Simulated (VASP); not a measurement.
Write the native input for VASP 6.6.1 that does the following.

```yaml
Task: relaxation of shape and atoms at fixed volume
Functional: PBE
Potentials_or_basis: VASP PAW PBE potentials, release 64 (Th, F)
Cutoff: 600 eV
k_mesh: 12 × 12 × 6
Occupations: gaussian, width 0.05 eV
Spin: no spin polarisation
Dipole_correction: no
Further_INCAR_settings: ALGO = Fast; EDIFF = 1e-07; IBRION = 2; EDIFFG = -0.01; NSW = 60; ISIF = 4
```

The structure of ThF2 lies in POSCAR:

```
ThF2
1.0
    3.3659475843      0.0000000000      0.0000000000
   -1.6829737922      2.9149961158      0.0000000000
    0.0000000000      0.0000000000      6.0840262705
Th F
1 2
Direct
    0.0000000000      0.0000000000      0.0000000000
    0.3333333333      0.6666666667      0.2615459636
    0.6666666667      0.3333333333      0.7384540364
```

These files were run (other wordings do the same):

INCAR

```
SYSTEM = ThF2
PREC = Accurate
ENCUT = 600
EDIFF = 1E-7
ISMEAR = 0
SIGMA = 0.05
LREAL = .False.
LASPH = .True.
NELM = 100
ALGO = Fast
ISIF = 4
LWAVE = .False.
LCHARG = .False.
GGA = PE
IBRION = 2
NSW = 60
EDIFFG = -0.01
```

KPOINTS

```
Automatic mesh
0
Gamma
  12 12 6
  0 0 0
```

Potentials or basis: VASP PAW PBE potentials, release 64 (Th, F).

Launch:

```console
$ cat potpaw_PBE.64/Th/POTCAR potpaw_PBE.64/F/POTCAR > POTCAR
$ mpirun -np 1 vasp_std > vasp.out
```

Results of the run:

```json
{
 "Energy gained by relaxing": "0.1 meV/atom",
 "Ionic steps": "5",
 "Pressure after relaxing": "-0.2 GPa",
 "Band gap on the k mesh": "zero (bands 13 and 14 overlap by 0.80 eV)"
}
```

Caveat: spin-orbit coupling is left out, which moves the levels of the heavy elements.

Wall time 6.9 min on 1 thread of AMD EPYC 9R45 96-Core Processor (Zen 5) (shared host), peak memory 0.29 GiB.
